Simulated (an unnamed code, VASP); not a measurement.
One calculation of AlAs, two programs

```
CELL_PARAMETERS angstrom
4.00100 0.00000 0.00002
-2.00050 3.46497 -0.00002
2.00052 -1.15500 3.28137
ATOMIC_POSITIONS crystal
Al 0.99977 0.00023 0.00068
As 0.75023 0.24977 0.74932
```

Change from the starting cell: band edges of the strained film's bulk.

Alike in both runs: task single point; functional PBEsol; k mesh 9 × 9 × 11; occupations gaussian, width 0.02 eV; no spin polarisation.

|  | VASP | unnamed code |
| --- | --- | --- |
| version | VASP 6.6.1 | unnamed code |
| potentials or method | VASP PAW PBE potentials, release 64 (Al, As) | scalar-relativistic, plane waves, PAW |
| plane-wave cutoff (eV) | 500 | 420 |
| valence electrons in the cell | 8 | 18 |

```tsv
	VASP	unnamed code	unnamed code less VASP
gap on the k mesh at the Fermi level (eV)	1.37	1.39	+0.012
least direct gap on the mesh (eV)	1.94	1.92	-0.017
pressure (GPa)	0.6	0.3	-0.28
traceless stress, the component that is largest in VASP (GPa)	-0.31	-0.31	+0.002
```

VASP's potentials were made for PBE, not for PBEsol. VASP's potentials hold 8 valence electrons a cell and the unnamed code's 18, so a difference there can come from the potentials and not from the codes. The unnamed code's warnings: near symmetry operations not taken.
